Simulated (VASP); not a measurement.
# CoBrO (Pmmn) in VASP: single point with PBEsol

Aim: the single point of CoBrO with PBEsol.

All numbers are computed with VASP 6.6.1; they aren't measurements. Logs are shortened: lines on timing, memory, paths and dates and some standing lists are left out, and cuts for length are marked.

## (1) The cell of the first run

The structure is orthorhombic, space group Pmmn (No. 59). The conventional cell has a = 3.396 Å, b = 3.688 Å, c = 8.305 Å, α = 90.00°, β = 90.00°, γ = 90.00°. Within 2.5 Å of Co (site symmetry mm2) lie 4 O at 1.90 to 2.19 Å and 2 Br at 2.48 Å. Within 2.5 Å of O (site symmetry mm2) lie 4 Co at 1.90 to 2.19 Å. Within 3.4 Å of Br (site symmetry mm2) lie 2 Co at 2.48 Å and 5 O at 3.18 to 3.38 Å and 2 Br at 3.40 Å.

## (2) Single point, PBEsol

File INCAR:

```
SYSTEM = CoBrO
PREC     = Accurate       ! precision mode
ENCUT    = 520            ! plane-wave cutoff, eV
EDIFF    = 1E-6           ! SCF threshold, eV
ISMEAR   = -1             ! smearing method
SIGMA    = 0.1            ! smearing width, eV
LREAL    = .False.        ! projectors in reciprocal space
LASPH    = .True.         ! aspherical terms in the spheres
NELM     = 100            ! most SCF steps
ALGO     = Normal         ! electronic algorithm
ISIF     = 2              ! what is computed and relaxed
LWAVE    = .False.        ! write WAVECAR
LCHARG   = .True.         ! write CHGCAR
GGA      = PS             ! functional
LELF     = .True.         ! ELF
LVHAR    = .True.       
NBANDS   = 31             ! bands
```

File KPOINTS:

```
regular mesh
0
Gamma
  5 5 2
  0 0 0
```

File POSCAR:

```
CoBrO
1.0
    3.6876610800      0.0000000000      0.0000000000
    0.0000000000      3.3955302700      0.0000000000
    0.0000000000      0.0000000000      8.3052698700
Co O Br
2 2 2
Direct
    0.2500000000      0.7500000000      0.1108000000
    0.7500000000      0.2500000000      0.8892000000
    0.2500000000      0.2500000000      0.9450000000
    0.7500000000      0.7500000000      0.0550000000
    0.2500000000      0.2500000000      0.3280000000
    0.7500000000      0.7500000000      0.6720000000
```

Potentials or basis: VASP PAW PBE potentials, release 64 (Co, O, Br).

Run with:

```console
> cat potpaw_PBE.64/Co/POTCAR potpaw_PBE.64/O/POTCAR potpaw_PBE.64/Br/POTCAR > POTCAR
> mpirun -np 1 vasp_std > vasp.out
```

OUTCAR:

```text
SYSTEM = CoBrO
   PREC = Accurate
   ENCUT = 520
   EDIFF = 1E-6
   ISMEAR = -1
   LREAL = .False.
   LASPH = .True.
   NELM = 100
   ISIF = 2
   GGA = PS

 ion  position               nearest neighbor table
   1  0.250  0.750  0.111-   4 1.90   4 1.90   3 2.19   3 2.19   5 2.48   5 2.48   2 3.11   2 3.11
                             2 3.11   2 3.11
   2  0.750  0.250  0.889-   3 1.90   3 1.90   4 2.19   4 2.19   6 2.48   6 2.48   1 3.11   1 3.11
                             1 3.11   1 3.11
   3  0.250  0.250  0.945-   2 1.90   2 1.90   1 2.19   1 2.19
   4  0.750  0.750  0.055-   1 1.90   1 1.90   2 2.19   2 2.19
   5  0.250  0.250  0.328-   1 2.48   1 2.48
   6  0.750  0.750  0.672-   2 2.48   2 2.48

  LATTYP: Found a simple orthorhombic cell.
 ALAT       =     3.3955302700
 B/A-ratio  =     1.0860339290
 C/A-ratio  =     2.4459419324

  Lattice vectors:

 A1 = (   0.0000000000,  -3.3955302700,   0.0000000000)
 A2 = (   3.6876610800,   0.0000000000,   0.0000000000)
 A3 = (   0.0000000000,   0.0000000000,   8.3052698700)

Analysis of symmetry for initial positions (statically):
=====================================================================
 Subroutine PRICEL returns:
 Original cell was already a primitive cell.

 Routine SETGRP: Setting up the symmetry group for a
 simple orthorhombic supercell.

 Subroutine GETGRP returns: Found  8 space group operations
 (whereof  2 operations were pure point group operations)
 out of a pool of  8 trial point group operations.

The static configuration has the point symmetry S_2 .
 The point group associated with its full space group is D_2h.

Analysis of symmetry for dynamics (positions and initial velocities):
=====================================================================
 Subroutine PRICEL returns:
 Original cell was already a primitive cell.

 Routine SETGRP: Setting up the symmetry group for a
 simple orthorhombic supercell.

 Subroutine GETGRP returns: Found  8 space group operations
 (whereof  2 operations were pure point group operations)
 out of a pool of  8 trial point group operations.

The dynamic configuration has the point symmetry S_2 .
 The point group associated with its full space group is D_2h.

 Subroutine INISYM returns: Found  8 space group operations
 (whereof  2 operations are pure point group operations),
[... 96 lines left out ...]
   NELM   =    100;   NELMIN=  2; NELMDL= -5     # of ELM steps
   EDIFF  = 0.1E-05   stopping-criterion for ELM
   LREAL  =      F    real-space projection
   EDIFFG = 0.1E-04   stopping-criterion for IOM
   NSW    =      0    number of steps for IOM
   IBRION =     -1    ionic relax: 0-MD 1-quasi-New 2-CG
   NFREE  =      0    steps in history (QN), initial steepest desc. (CG)
   ISIF   =      2    stress and relaxation
   ISYM   =      2    0-nonsym 1-usesym 2-fastsym
   POTIM  = 0.5000    time-step for ionic-motion
   TEBEG  =    0.0;   TEEND  =   0.0 temperature during run
   PSTRESS=    0.0 pullay stress
   NELECT =      44.0000    total number of electrons
   NUPDOWN=      -1.0000    fix difference up-down
   EMIN   =  10.00;   EMAX   =-10.00  energy-range for DOS
   EFERMI =   0.00;   METHOD = LEGACY
   ISMEAR =    -1;   SIGMA  =   0.10  broadening in eV -4-tet -1-fermi 0-gaus
   EFERMI_NEDOS =   21; number of points for ismear=-14 and -15
   IALGO  =     38    algorithm
   IMIX   =      4    mixing-type and parameters
     AMIX     =   0.40;   BMIX     =  1.00
     AMIX_MAG =   1.60;   BMIX_MAG =  1.00
  volume/ion in A,a.u.               =      17.33       116.97
  Fermi-wavevector in a.u.,A,eV,Ry     =   1.229009  2.322490 20.551087  1.510462
  Thomas-Fermi vector in A             =   2.363912
   LORBIT       =      0    0 simple, 1 ext, 2 COOP (PROOUT), +10 PAW based schemes
   GGA     = PS    functional components
   LHFCALC =     F    Hartree Fock is set to
   AEXX    =    0.0000 exact exchange contribution
   IVDW    =     0    specifies the selected vdW correction
   LEPSILON=     F    determine dielectric tensor
   LRPA    =     F    only Hartree local field effects (RPA)
 non-spin polarized calculation
  energy-cutoff  :      520.00
  volume of cell :      103.99
 maximum number of plane-waves:      2818
 NGX is ok and might be reduce to    28
   NGX = 13   NGY = 13   NGZ = 31

 number of electron      44.0000012 magnetization

 Free energy of the ion-electron system (eV)
  ---------------------------------------------------
  ext. energy  EPLUGINS =         0.00000000
  ---------------------------------------------------
  free energy    TOTEN  =       -32.78660508 eV

  energy without entropy =      -32.60282749  energy(sigma->0) =      -32.69471629

 E-fermi :   2.8441     XC(G=0):  -9.9645

 val. band max:        2.8435830494   @ k =   0.0000   0.4000   0.0000
 cond. band min:       2.8531906809   @ k =   0.0000   0.4000   0.0000
 fundamental gap:      0.0096076315
 Fermi energy:         2.8441058008

 k-point     1 :       0.0000    0.0000    0.0000
  band No.  band energies     occupation
      1     -16.1883      2.00000
      2     -14.8203      2.00000
      3     -12.3110      2.00000
      4     -12.0852      2.00000
      5      -2.9928      2.00000
      6      -2.2877      2.00000
[... 601 lines left out ...]
     30       9.9813      0.00000
     31      11.2378      0.00000

------------------------ aborting loop because EDIFF is reached ----------------------------------------

  FORCE on cell =-STRESS in cart. coord.  units (eV):
  Direction    XX          YY          ZZ          XY          YZ          ZX
  --------------------------------------------------------------------------------------
  -------------------------------------------------------------------------------------
  Total       -6.6124060     -9.6738384     -9.5756131      0.0000000      0.0000000      0.0000000
  in kB     -101.8726810   -149.0380138   -147.5247267      0.0000000      0.0000000      0.0000000
  external PRESSURE =    -132.8118072 kB  Pullay stress =       0.0000000 kB

 VOLUME and BASIS-vectors are now :
 -----------------------------------------------------------------------------
  energy-cutoff  :      520.00
  volume of cell :      103.99
      direct lattice vectors                 reciprocal lattice vectors
     3.687661080  0.000000000  0.000000000     0.271174595  0.000000000  0.000000000
     0.000000000  3.395530270  0.000000000     0.000000000  0.294504811  0.000000000
     0.000000000  0.000000000  8.305269870     0.000000000  0.000000000  0.120405479

 POSITION                                       TOTAL-FORCE (eV/Angst)
 -----------------------------------------------------------------------------------
      0.92192      2.54665      0.92022        -0.000000      0.000000     -0.498870
      2.76575      0.84888      7.38505        -0.000000      0.000000      0.498870
      0.92192      0.84888      7.84848         0.000000     -0.000000      0.731988
      2.76575      2.54665      0.45679         0.000000      0.000000     -0.731988
      0.92192      0.84888      2.72413         0.000000      0.000000     -1.411647
      2.76575      2.54665      5.58114         0.000000      0.000000      1.411647
 -----------------------------------------------------------------------------------
    total drift:                                0.000000      0.000000      0.000000

  FREE ENERGIE OF THE ION-ELECTRON SYSTEM (eV)
  ---------------------------------------------------
  free  energy   TOTEN  =       -32.7866050850 eV

  energy  without entropy=      -32.6028274915  energy(sigma->0) =      -32.69471629
```

It took 71 s on 1 thread of Intel Xeon Platinum 8375C at 2.90GHz (Ice Lake), shared host; peak memory 0.23 GiB.

Results:

| Item | Value |
| --- | --- |
| Free energy | -32.7866 eV |
| Pressure | -13.3 GPa |
| Largest force | 1.412 eV/Å |
| Band gap on the k mesh | zero (bands 22 and 23 overlap by 0.32 eV) |

Forces on the atoms (eV/Å):
```
Co   0.000  0.000 -0.499
Co   0.000  0.000  0.499
O    0.000  0.000  0.732
O    0.000  0.000 -0.732
Br   0.000  0.000 -1.412
Br   0.000  0.000  1.412
```

Levels at points of the mesh, in eV from the Fermi level:
| k point | band 19 | band 20 | band 21 | band 22 | band 23 | band 24 | band 25 | band 26 |
| --- | --- | --- | --- | --- | --- | --- | --- | --- |
| (0.00, 0.00, 0.00) | -0.89 | -0.86 | 0.14 | 0.15 | 0.31 | 0.63 | 0.75 | 0.76 |
| (0.00, 0.00, 0.50) | -0.89 | -0.85 | -0.01 | 0.03 | 0.29 | 0.48 | 0.90 | 0.93 |

Caveat: the k points lie up to 0.38 Å⁻¹ apart; the PAW data sets were made with another functional, which shifts forces and pressure a little; this functional lacks dispersion, which binds the layers, so the pressure and a relaxed spacing across them are unreliable; the run has no spin polarisation; semilocal functionals often make such compounds metallic where correlation or magnetic order opens a gap, which also shifts bond lengths.
